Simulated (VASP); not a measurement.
Crystal: MoSe4.

```
Mo Se
1.0
     5.87754    0.00000    0.00000
     2.93877   -6.16130    0.00000
     2.26951    0.00000   -6.02516
Mo Se
2 8
Direct
  0.06241 0.87518 0.75000
  0.93759 0.12482 0.25000
  0.36236 0.82282 0.32203
  0.81482 0.82282 0.17797
  0.63764 0.17718 0.67797
  0.18518 0.17718 0.82203
  0.49503 0.55770 0.81004
  0.94727 0.55770 0.68996
  0.50497 0.44230 0.18996
  0.05273 0.44230 0.31004
```

* Program: VASP 6.6.1
* Task: relaxation of the atoms
* Functional: r2SCAN
* Potentials or basis: VASP PAW PBE potentials, release 64 (Mo_sv, Se)
* Cutoff: 520 eV
* k mesh: 4 × 4 × 3
* Occupations: fermi-dirac, width 0.0392 eV
* Spin: no spin polarisation

At the start: pressure 3.8 GPa; volume 21.82 Å³/atom.

Problem. Where does the relaxation end?

Solution. Over 21 steps the energy falls by 316.5 meV/atom at a fixed cell; space group C2/c (No. 15, to 0.1 Å) before and after.

Step by step:
```csv
step,energy change (eV),largest force (eV/Å),pressure (GPa)
1,0.0000,3.4034,3.84
2,-2.7455,0.9286,4.61
3,-2.9261,0.6411,6.50
4,-3.0006,0.4312,6.67
5,-3.0400,0.3714,7.31
6,-3.0456,0.2883,7.08
7,-3.0724,0.1835,6.79
8,-3.0767,0.1767,6.63
9,-3.0909,0.1556,6.93
10,-3.0945,0.1785,7.16
11,-3.1077,0.1417,7.15
12,-3.1222,0.1640,7.13
13,-3.1357,0.1595,6.96
14,-3.1392,0.1955,6.85
15,-3.1473,0.1539,7.00
16,-3.1584,0.1041,7.41
17,-3.1594,0.1279,7.56
18,-3.1628,0.0786,7.54
19,-3.1645,0.0446,7.51
20,-3.1645,0.0482,7.51
21,-3.1652,0.0291,7.43
```

Final structure:
```yaml
crystal:
  lattice:
    - [5.87754, 0.00000, 0.00000]
    - [2.93877, -6.16130, 0.00000]
    - [2.26951, 0.00000, -6.02516]
  atoms:
    - { symbol: Mo, position: [0.08417, 0.83165, 0.75000] }
    - { symbol: Mo, position: [0.91583, 0.16835, 0.25000] }
    - { symbol: Se, position: [0.31185, 0.87417, 0.34933] }
    - { symbol: Se, position: [0.81399, 0.87417, 0.15067] }
    - { symbol: Se, position: [0.68815, 0.12583, 0.65067] }
    - { symbol: Se, position: [0.18601, 0.12583, 0.84933] }
    - { symbol: Se, position: [0.48044, 0.55750, 0.79315] }
    - { symbol: Se, position: [0.96206, 0.55750, 0.70685] }
    - { symbol: Se, position: [0.51956, 0.44250, 0.20685] }
    - { symbol: Se, position: [0.03794, 0.44250, 0.29315] }
```

Caveat: the PAW data sets were made with another functional, which shifts forces and pressure a little.

The r2SCAN relaxation behind this (10 atoms in its input) took 35 min of wall time on 4 MPI ranks of Intel Xeon Platinum 8488C (Sapphire Rapids). Launch command: `mpirun -np 4 vasp_std > vasp.out`. The host was shared with other jobs, which can slow a run.
